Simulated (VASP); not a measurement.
# W (Im-3m) in VASP: further runs

W is run at these levels: PBE0, B3LYP, RPBE, RPBE+D3(BJ); tasks: single point, relaxation of cell and atoms.

All numbers are computed with VASP 6.6.1; they aren't measurements. Logs are shortened: lines on timing, memory, paths and dates and some standing lists are left out, and cuts for length are marked.

## (1) The cell of the first run

The structure is cubic, space group Im-3m (No. 229). The conventional cell has a = 3.122 Å, b = 3.122 Å, c = 3.122 Å, α = 90.00°, β = 90.00°, γ = 90.00°. W (site symmetry m-3m) has 14 W at 2.70 to 3.12 Å within 3.6 Å.

## (2) Single point, PBE0

Input file POSCAR:

```
W
1.0
   -1.5609593379      1.5609593379      1.5609593379
    1.5609593379     -1.5609593379      1.5609593379
    1.5609593379      1.5609593379     -1.5609593379
W
1
Direct
    0.0000000000      0.0000000000      0.0000000000
```

Input file INCAR.step1:

```
ALGO     = Normal         # electronic algorithm
EDIFF    = 1E-5           # SCF threshold, eV
ENCUT    = 520            # plane-wave cutoff, eV
GGA      = PE             # functional
ISIF     = 2              # what is computed and relaxed
ISMEAR   = -1             # smearing method
LASPH    = T              # aspherical terms in the spheres
LCHARG   = F              # write CHGCAR
LREAL    = F              # projectors in reciprocal space
LWAVE    = T              # write WAVECAR
NBANDS   = 13             # bands
NELM     = 60             # most SCF steps
PREC     = Accurate       # precision mode
SIGMA    = 0.05           # smearing width, eV
```

Input file INCAR.step2:

```
AEXX     = 0.25           # exact-exchange fraction
ALGO     = Normal         # electronic algorithm
EDIFF    = 1E-7           # SCF threshold, eV
ENCUT    = 520            # plane-wave cutoff, eV
GGA      = PE             # functional
ISIF     = 2              # what is computed and relaxed
ISMEAR   = -1             # smearing method
ISTART   = 1            
LASPH    = T              # aspherical terms in the spheres
LCHARG   = F              # write CHGCAR
LHFCALC  = T              # exact exchange
LREAL    = F              # projectors in reciprocal space
LWAVE    = F              # write WAVECAR
NBANDS   = 13             # bands
NELM     = 60             # most SCF steps
PREC     = Accurate       # precision mode
PRECFOCK = Normal       
SIGMA    = 0.05           # smearing width, eV
```

Input file KPOINTS:

```
k-points
0
Gamma
  8 8 8
```

Potentials or basis: VASP PAW PBE potentials, release 64 (W_sv).

On the command line:

```console
cat potpaw_PBE.64/W_sv/POTCAR > POTCAR
cp INCAR.step1 INCAR
mpirun -np 1 vasp_std > vasp.out
cp INCAR.step2 INCAR
mpirun -np 1 vasp_std > vasp.out
```

OUTCAR:

```text
AEXX = 0.25
   EDIFF = 1E-7
   ENCUT = 520
   GGA = PE
   ISIF = 2
   ISMEAR = -1
   ISTART = 1
   LASPH = T
   LHFCALC = T
   LREAL = F
   NELM = 60
   PREC = Accurate
   PRECFOCK = Normal

 ion  position               nearest neighbor table
   1  0.000  0.000  0.000-

  LATTYP: Found a body centered cubic cell.
 ALAT       =     3.1219186758

  Lattice vectors:

 A1 = (  -1.5609593379,   1.5609593379,   1.5609593379)
 A2 = (   1.5609593379,  -1.5609593379,   1.5609593379)
 A3 = (   1.5609593379,   1.5609593379,  -1.5609593379)

Analysis of symmetry for initial positions (statically):
=====================================================================
 Subroutine PRICEL returns:
 Original cell was already a primitive cell.

 Routine SETGRP: Setting up the symmetry group for a
 body centered cubic supercell.

 Subroutine GETGRP returns: Found 48 space group operations
 (whereof 48 operations were pure point group operations)
 out of a pool of 48 trial point group operations.

The static configuration has the point symmetry O_h .

Analysis of symmetry for dynamics (positions and initial velocities):
=====================================================================
 Subroutine PRICEL returns:
 Original cell was already a primitive cell.

 Routine SETGRP: Setting up the symmetry group for a
 body centered cubic supercell.

 Subroutine GETGRP returns: Found 48 space group operations
 (whereof 48 operations were pure point group operations)
 out of a pool of 48 trial point group operations.

The dynamic configuration has the point symmetry O_h .

 Subroutine INISYM returns: Found 48 space group operations
 (whereof 48 operations are pure point group operations),
 and found     1 'primitive' translations

----------------------------------------------------------------------------------------

                                     Primitive cell

  volume of cell :      15.2137

  direct lattice vectors                    reciprocal lattice vectors
    -1.560959338  1.560959338  1.560959338     0.000000000  0.320315839  0.320315839
     1.560959338 -1.560959338  1.560959338     0.320315839  0.000000000  0.320315839
     1.560959338  1.560959338 -1.560959338     0.320315839  0.320315839  0.000000000

  length of vectors
     2.703660882  2.703660882  2.703660882     0.452995004  0.452995004  0.452995004

  position of ions in fractional coordinates (direct lattice)
     0.000000000  0.000000000  0.000000000

  ion indices of the primitive-cell ions
   primitive index   ion index
                 1           1

----------------------------------------------------------------------------------------

 KPOINTS: k-points

Automatic generation of k-mesh.
 Grid dimensions read from file:
 generate k-points for:    8    8    8

 Generating k-lattice:

  Cartesian coordinates                     Fractional coordinates (reciprocal lattice)
     0.000000000  0.040039480  0.040039480     0.125000000  0.000000000  0.000000000
     0.040039480  0.000000000  0.040039480     0.000000000  0.125000000  0.000000000
     0.040039480  0.040039480  0.000000000     0.000000000  0.000000000  0.125000000

  Length of vectors
     0.056624375  0.056624375  0.056624375

  Shift w.r.t. Gamma in fractional coordinates (k-lattice)
     0.000000000  0.000000000  0.000000000

 Subroutine IBZKPT returns following result:
 ===========================================

 Found     29 irreducible k-points:

 Following reciprocal coordinates:
            Coordinates               Weight
  0.000000  0.000000  0.000000      1.000000
  0.125000  0.000000  0.000000     12.000000
  0.250000  0.000000  0.000000     12.000000
  0.375000  0.000000  0.000000     12.000000
  0.500000  0.000000  0.000000      6.000000
  0.125000  0.125000  0.000000     24.000000
[... 16 lines left out ...]
 -0.250000  0.250000  0.250000      6.000000
 -0.375000  0.375000  0.250000     24.000000
 [... further k-points ...]
   k-points           NKPTS =     29   k-points in BZ     NKDIM =    512   number of bands    NBANDS=     13
[... 49 lines left out ...]
      3     -28.9889      2.00000
      4     -28.7137      2.00000
      5       3.0697      2.00000
      6       8.3298      2.00000
      7       9.2576      2.00000
      8      14.0857      0.00000
      9      14.6060      0.00000
     10      15.5943      0.00000
     11      28.3099      0.00000
     12      30.6082      0.00000
     13      32.8676      0.00000

 k-point     4 :       0.3750    0.0000    0.0000
  band No.  band energies     occupation
      1     -66.6321      2.00000
      2     -30.1819      2.00000
      3     -29.1712      2.00000
      4     -28.7127      2.00000
      5       4.0491      2.00000
      6       7.4030      2.00000
      7      10.3476      2.00000
      8      15.2602      0.00000
      9      16.0610      0.00000
     10      17.4972      0.00000
     11      25.9055      0.00000
     12      27.0993      0.00000
     13      33.8499      0.00000

 k-point     5 :       0.5000    0.0000    0.0000
  band No.  band energies     occupation
      1     -66.6040      2.00000
      2     -30.4117      2.00000
      3     -29.2449      2.00000
      4     -28.7127      2.00000
      5       4.0013      2.00000
      6       7.0580      2.00000
      7      12.5123      0.00000
      8      15.3211      0.00000
      9      16.3975      0.00000
     10      19.5892      0.00000
     11      24.6778      0.00000
     12      25.1780      0.00000
     13      30.8844      0.00000
[... 257 lines left out ...]
 k-point    22 :       0.2500    0.2500    0.2500
  band No.  band energies     occupation
      1     -66.5905      2.00000
      2     -29.5730      2.00000
      3     -29.5730      2.00000
      4     -29.5730      2.00000
      5       7.7732      2.00000
      6       7.7732      2.00000
      7       7.7732      2.00000
      8      16.6470      0.00000
      9      16.6470      0.00000
     10      20.1925      0.00000
     11      26.0477      0.00000
     12      26.0477      0.00000
     13      26.0477      0.00000

 k-point    23 :      -0.2500    0.2500    0.2500
  band No.  band energies     occupation
      1     -66.6174      2.00000
      2     -29.6299      2.00000
      3     -29.2823      2.00000
      4     -29.2823      2.00000
      5       5.3858      2.00000
      6       8.3979      2.00000
      7      10.9708      2.00000
      8      10.9708      2.00000
      9      13.7998      0.00000
     10      16.8421      0.00000
     11      28.2077      0.00000
     12      33.8621      0.00000
     13      33.8622      0.00000

 k-point    24 :      -0.3750    0.3750    0.2500
  band No.  band energies     occupation
      1     -66.5589      2.00000
      2     -29.9687      2.00000
      3     -29.4804      2.00000
      4     -29.3293      2.00000
      5       6.1110      2.00000
      6       7.0210      2.00000
      7      10.9248      2.00000
      8      12.5782      0.00000
      9      16.6948      0.00000
     10      17.6485      0.00000
     11      27.7248      0.00000
     12      30.3799      0.00000
     13      31.4679      0.00000

 [... further k-points ...]

------------------------ aborting loop because EDIFF is reached ----------------------------------------

  FORCE on cell =-STRESS in cart. coord.  units (eV):
  Direction    XX          YY          ZZ          XY          YZ          ZX
  --------------------------------------------------------------------------------------
  -------------------------------------------------------------------------------------
  Total        1.3419078      1.3419078      1.3419078      0.0000000      0.0000000      0.0000000
  in kB      141.3183307    141.3183307    141.3183307      0.0000000      0.0000000      0.0000000
  external PRESSURE =     141.3183307 kB  Pullay stress =       0.0000000 kB

 VOLUME and BASIS-vectors are now :
 -----------------------------------------------------------------------------
  energy-cutoff  :      520.00
  volume of cell :       15.21
      direct lattice vectors                 reciprocal lattice vectors
    -1.560959338  1.560959338  1.560959338     0.000000000  0.320315839  0.320315839
     1.560959338 -1.560959338  1.560959338     0.320315839  0.000000000  0.320315839
     1.560959338  1.560959338 -1.560959338     0.320315839  0.320315839  0.000000000

 POSITION                                       TOTAL-FORCE (eV/Angst)
 -----------------------------------------------------------------------------------
      0.00000      0.00000      0.00000        -0.000000      0.000000     -0.000000
 -----------------------------------------------------------------------------------
    total drift:                               -0.000000     -0.000000     -0.000000

  FREE ENERGIE OF THE ION-ELECTRON SYSTEM (eV)
  ---------------------------------------------------
  free  energy   TOTEN  =       -16.2021048586 eV

  energy  without entropy=      -16.2021047875  energy(sigma->0) =      -16.20210482
```

It took 41 min on 1 thread of AMD EPYC 7R13 (Zen 3), shared host; peak memory 0.12 GiB.

Results:

| Property | Result |
| --- | --- |
| Free energy | -16.2021 eV |
| Pressure | 14.1 GPa |
| Band gap on the k mesh | zero (bands 7 and 8 overlap by 8.47 eV) |

Caveat: the cell stands under pressure; the PAW data sets were made with another functional, which shifts forces and pressure a little; spin-orbit coupling is left out, which moves the levels of the heavy elements.

## (3) Relaxation of cell and atoms, B3LYP

This run uses another cell than the first one, of 15.85 Å³/atom.

Input file POSCAR:

```
W
1.0
   -1.5823450000      1.5823450000      1.5823450000
    1.5823450000     -1.5823450000      1.5823450000
    1.5823450000      1.5823450000     -1.5823450000
W
1
Direct
    0.0000000000      0.0000000000      0.0000000000
```

Input file INCAR.step1:

```
SYSTEM = W
PREC = Accurate ; ENCUT = 600
EDIFF = 1E-5 ; ISMEAR = -1
SIGMA = 0.05 ; LREAL = .FALSE.
LASPH = .TRUE. ; NELM = 80
ALGO = Normal ; LWAVE = .TRUE.
LCHARG = .FALSE. ; GGA = PE
NBANDS = 13
```

Input file INCAR.step2:

```
SYSTEM = W
PREC = Accurate ; ENCUT = 600
EDIFF = 1E-7 ; ISMEAR = -1
SIGMA = 0.05 ; LREAL = .FALSE.
LASPH = .TRUE. ; NELM = 80
ALGO = Normal ; ISIF = 3
LWAVE = .FALSE. ; LCHARG = .FALSE.
GGA = B3 ; LHFCALC = .TRUE.
AEXX = 0.2 ; AGGAX = 0.72
AGGAC = 0.81 ; ALDAC = 0.19
PRECFOCK = Normal ; IBRION = 2
NSW = 60 ; EDIFFG = -0.01
ISTART = 1
```

Input file KPOINTS:

```
Automatic mesh
0
G
  6 6 6
  0 0 0
```

Potentials or basis: VASP PAW PBE potentials, release 64 (W_sv).

On the command line:

```console
cat potpaw_PBE.64/W_sv/POTCAR > POTCAR
cp INCAR.step1 INCAR
mpirun -np 1 vasp_std > vasp.out
cp INCAR.step2 INCAR
mpirun -np 1 vasp_std > vasp.out
```

It took 1.6 h on 1 thread of Intel Xeon Platinum 8259CL at 2.50GHz (Skylake/Cascade Lake), shared host; peak memory 0.17 GiB.

Results (log left out):

```
Free energy                           : -14.1264 eV
Relaxed volume                        : 16.22 Å³/atom
Relaxed cell                          : a = 2.762 Å, b = 2.762 Å, c = 2.762 Å, α = 109.47°, β = 109.47°, γ = 109.47°
Space group after relaxing (to 0.1 Å) : Im-3m (No. 229)
Energy gained by relaxing             : 8.5 meV/atom
Ionic steps                           : 4
Pressure after relaxing               : 0.0 GPa
Band gap on the k mesh                : zero (bands 7 and 8 overlap by 7.64 eV)
```

Step by step:
| step | energy change (eV) | largest force (eV/Å) | pressure (GPa) | volume (Å³) |
| --- | --- | --- | --- | --- |
| 1 | 0.0000 | 0.0000 | 7.51 | 15.85 |
| 2 | 0.0908 | 0.0000 | -21.21 | 17.61 |
| 3 | -0.0085 | 0.0000 | -0.27 | 16.23 |
| 4 | -0.0085 | 0.0000 | -0.01 | 16.22 |

Final structure:
```xyz
1
Lattice="-1.5946 1.5946 1.5946 1.5946 -1.5946 1.5946 1.5946 1.5946 -1.5946" Properties=species:S:1:pos:R:3 pbc="T T T"
W     0.0000    0.0000    0.0000
```

Levels at points of the mesh, in eV from the Fermi level:
```tsv
k point	band 3	band 4	band 5	band 6	band 7	band 8	band 9	band 10	band 11
(0.00, 0.00, 0.00)	-40.24	-40.24	-10.83	-2.03	-2.03	-2.03	2.91	2.91	15.51
(0.50, 0.00, 0.00)	-40.67	-40.23	-7.27	-4.50	0.67	2.73	3.71	6.57	11.70
(0.50, 0.50, 0.50)	-41.17	-41.17	-6.67	-6.67	5.61	5.61	5.61	8.95	8.95
```

Caveat: the k points lie up to 0.46 Å⁻¹ apart in the final cell, too coarse for converged energies and pressures of a metal; the PAW data sets were made with another functional, which shifts forces and pressure a little; spin-orbit coupling is left out, which moves the levels of the heavy elements. Zero-point motion and thermal expansion aren't in these numbers.

## (4) Single point, RPBE, collinear spin (14.58 Å³/atom)

This run uses another cell than the first one, of 14.58 Å³/atom.

Input file INCAR:

```
ALGO = Fast ; EDIFF = 1E-6
ENCUT = 520 ; GGA = RP
ISIF = 2 ; ISMEAR = 1
ISPIN = 2 ; LASPH = T
LCHARG = T ; LELF = T
LMAXMIX = 4 ; LORBIT = 11
LREAL = F ; LVHAR = T
LWAVE = F ; MAGMOM = 0.5
NBANDS = 17 ; NELM = 150
PREC = Accurate ; SIGMA = 0.025
```

Input file KPOINTS:

```
k-points
0
Gamma
  12 12 12
```

Input file POSCAR:

```
W
1.0
   -1.5389710662      1.5389710662      1.5389710662
    1.5389710662     -1.5389710662      1.5389710662
    1.5389710662      1.5389710662     -1.5389710662
W
1
Direct
    0.0000000000      0.0000000000      0.0000000000
```

On the command line:

```console
cat potpaw_PBE.64/W_sv/POTCAR > POTCAR
mpirun -np 1 vasp_std > vasp.out
```

It took 23 s on 1 thread of Intel Xeon 6975P-C (Granite Rapids), shared host; peak memory 0.15 GiB.

It converged, with:

```yaml
Free_energy: -12.1849 eV
Pressure: 42.8 GPa
Band_gap_on_the_k_mesh: zero (filled and empty bands overlap)
Net_moment: 0.00 μB per cell
Valence_electrons_inside_the_program's_atomic_spheres: W 12.31
```

Levels at points of the mesh, in eV from the Fermi level:
Spin up:
```tsv
k point	band 3	band 4	band 5	band 6	band 7	band 8	band 9	band 10	band 11	band 12
(0.00, 0.00, 0.00)	-37.55	-37.55	-10.14	-1.41	-1.41	-1.41	2.44	2.44	14.62	14.62
(0.50, 0.00, 0.00)	-38.09	-37.57	-6.89	-4.03	0.94	2.39	3.48	6.91	11.62	12.50
(0.50, 0.50, 0.50)	-38.72	-38.72	-6.59	-6.59	5.77	5.77	5.77	8.90	8.90	8.90
```
Spin down:
```csv
k point,band 5,band 6,band 7,band 8,band 9,band 10
"(0.00, 0.00, 0.00)",-10.14,-1.41,-1.41,-1.41,2.44,2.44
"(0.50, 0.00, 0.00)",-6.89,-4.03,0.94,2.39,3.48,6.91
"(0.50, 0.50, 0.50)",-6.59,-6.59,5.77,5.77,5.77,8.90
```

Caveat: the cell stands under pressure; the PAW data sets were made with another functional, which shifts forces and pressure a little; spin-orbit coupling is left out, which moves the levels of the heavy elements.

## (5) Single point, RPBE+D3(BJ), non-collinear spin, zero start, spin-orbit coupling (17.12 Å³/atom)

This run uses another cell than the first one, of 17.12 Å³/atom.

Input file INCAR:

```
SYSTEM = W
PREC     = Accurate       ! precision mode
ENCUT    = 520            ! plane-wave cutoff, eV
EDIFF    = 1E-7           ! SCF threshold, eV
ISMEAR   = 0              ! smearing method
SIGMA    = 0.1            ! smearing width, eV
LREAL    = .FALSE.        ! projectors in reciprocal space
LASPH    = .TRUE.         ! aspherical terms in the spheres
NELM     = 150            ! most SCF steps
ALGO     = Fast           ! electronic algorithm
ISIF     = 2              ! what is computed and relaxed
LWAVE    = .FALSE.        ! write WAVECAR
LCHARG   = .FALSE.        ! write CHGCAR
MAGMOM   = 0 0 0          ! initial moments
LORBIT   = 11             ! projections on sites
LSORBIT  = .TRUE.         ! spin-orbit coupling
GGA_COMPAT= .FALSE.      
LORBMOM  = .TRUE.       
LMAXMIX  = 4              ! l up to which the mixer works
GGA      = RP             ! functional
IVDW     = 12             ! dispersion correction
NBANDS   = 25             ! bands
```

Input file KPOINTS:

```
regular mesh
0
G
  12 12 12
  0 0 0
```

Input file POSCAR:

```
W
1.0
   -1.6234631336      1.6234631336      1.6234631336
    1.6234631336     -1.6234631336      1.6234631336
    1.6234631336      1.6234631336     -1.6234631336
W
1
Direct
    0.0000000000      0.0000000000      0.0000000000
```

On the command line:

```console
cat potpaw_PBE.64/W_sv/POTCAR > POTCAR
mpirun -np 1 vasp_ncl > vasp.out
```

It took 60 s on 1 thread of Intel Xeon 6975P-C (Granite Rapids), shared host; peak memory 0.23 GiB.

It converged, with:

```yaml
Free_energy: -17.6556 eV
Pressure: -53.9 GPa
Net_moment: 0.00 μB per cell
Valence_electrons_inside_the_program's_atomic_spheres: W 11.93
Dispersion_energy_per_atom: -4.447 eV
```

Moments on the atoms (μB; x, y, z):
```
W   0.00 0.00 0.00
```

Caveat: three body term missing; the cell stands under tension; the dispersion term is far too large for a dense solid, which distorts pressure and volume; the PAW data sets were made with another functional, which shifts forces and pressure a little.

## (6) Summary

| task | level | spin | cell | k mesh | cutoff (eV) | smearing | grid for exact exchange (PRECFOCK) | share of exact exchange | gap on the mesh (eV) | pressure (GPa) | moment (μB) |
| --- | --- | --- | --- | --- | --- | --- | --- | --- | --- | --- | --- |
| single point | PBE0 | off | a = 2.704 Å, angles 109.5°, 1 atom | 8 × 8 × 8 | 520 | fermi-dirac 0.05 eV | Normal | 0.25 | none | 14.1 | - |
| relaxation of cell and atoms | B3LYP | off | relaxed from a = 2.741 Å, angles 109.5°, 1 atom | 6 × 6 × 6 | 600 | fermi-dirac 0.05 eV | Normal | 0.2 | none | 0.0 | - |
| single point | RPBE | collinear | a = 2.666 Å, angles 109.5°, 1 atom | 12 × 12 × 12 | 520 | methfessel-paxton 0.025 eV | - | - | none | 42.8 | 0.00 |
| single point | RPBE+D3(BJ) | non-collinear, zero start, SOC | a = 2.812 Å, angles 109.5°, 1 atom | 12 × 12 × 12 | 520 | gaussian 0.1 eV | - | - | - | -53.9 | 0.00 |

Alike in all rows: potentials or basis VASP PAW PBE potentials, release 64 (W_sv).

Caveats: some runs use coarse meshes; the PAW data sets were made with another functional, which shifts forces and pressure a little; spin-orbit coupling is left out, which moves the levels of the heavy elements (at least some runs); the cell stands under pressure (at least some runs); three body term missing (at least some runs); the cell stands under tension (at least some runs); the dispersion term is far too large for a dense solid, which distorts pressure and volume (at least some runs).

Total energies depend on the potentials used, so only differences within one code and one set of settings carry meaning.
